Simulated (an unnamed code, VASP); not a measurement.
# Te2W in VASP and in the unnamed code

The input INCAR:

```
  ALGO = Normal
  DIPOL = 0.5 0.5 0.424
  EDIFF = 1E-6
  ENCUT = 400
  GGA = PS
  GGA_COMPAT = F
  IDIPOL = 3
  ISIF = 2
  ISMEAR = 0
  IVDW = 13
  LASPH = T
  LCHARG = F
  LDIPOL = T
  LREAL = F
  LWAVE = F
  NBANDS = 20
  NELM = 120
  NELMDL = -8
  PREC = Accurate
  SIGMA = 0.04
```

The input KPOINTS:

```
k-points
0
Gamma
  12 12 1
```

The input POSCAR:

```
Te2W
1.0
    3.4109883559      0.0000000000      0.0000000000
   -1.7054941779      2.9540025682      0.0000000000
    0.0000000000      0.0000000000     21.8400000000
Te W
2 1
Direct
    0.6666666667      0.3333333333      0.3392401154
    0.6666666667      0.3333333333      0.5079619696
    0.3333333333      0.6666666667      0.4235623570
```

Input for the unnamed code:

```yaml
crystal:
  lattice:
    - [3.4109883559, 0.0, 0.0]
    - [-1.7054941779, 2.9540025682, 0.0]
    - [0.0, 0.0, 21.84]
  atoms:
    - { symbol: Te, position: [0.6666666667, 0.3333333333, 0.3392401154] }
    - { symbol: W, position: [0.3333333333, 0.6666666667, 0.423562357] }
    - { symbol: Te, position: [0.6666666667, 0.3333333333, 0.5079619696] }
basis:
  ecutwfc: 420
kpoints:
  mp_grid: { grid: [12, 12, 1] }
hamiltonian:
  xc: pbesol
  dispersion: d4
  pseudopotentials: { kind: paw, paw: { folder: soft_1 } }
scf:
  occupations: { method: gaussian, width: 0.04 }
  n_extra_bands: 7
  max_iter: 160
output:
  forces: true
  eigenvalues: true
  write_density: true
  write_potential: true
  elf: true
  volumetric_format: npy
efield:
  axis: 3
  dipole_correction: true
```

Alike in both runs: task single point; functional PBEsol; dispersion D4; k mesh 12 × 12 × 1; occupations gaussian, width 0.04 eV; no spin polarisation.

```csv
,VASP,unnamed code
version,VASP 6.6.1,unnamed code
potentials or method,"VASP PAW PBE potentials, release 64 (Te, W_sv), cutoff 400 eV","scalar-relativistic, plane waves, PAW"
valence electrons in the cell,26,46
```

```csv
,VASP,unnamed code,unnamed code less VASP
gap on the k mesh at the Fermi level (eV),1.27,1.27,-0.004
least direct gap on the mesh (eV),1.51,1.52,+0.005
rms of the force components (eV/Å),0.018,0.009,-0.0088
```

VASP's potentials were made for PBE, not for PBEsol, and the unnamed code warns of the same on its side. VASP's potentials hold 26 valence electrons a cell and the unnamed code's 46, so a difference there can come from the potentials and not from the codes. The unnamed code's warnings: xc potential rough in thin density.

Neither program's run includes spin-orbit coupling.

Time and hardware:

- unnamed code: 6.8 s of wall time on 2 threads of an Arm Neoverse V2, started by `dft run input.yaml --threads 2 --pin off --max-ram 5120MiB --backend cpu --events-out ev --progress --plain --runs-dir out`.

Each run was timed once on a shared host, so it is rough. A run may also have computed things that aren't shown. The unnamed code was a development build.
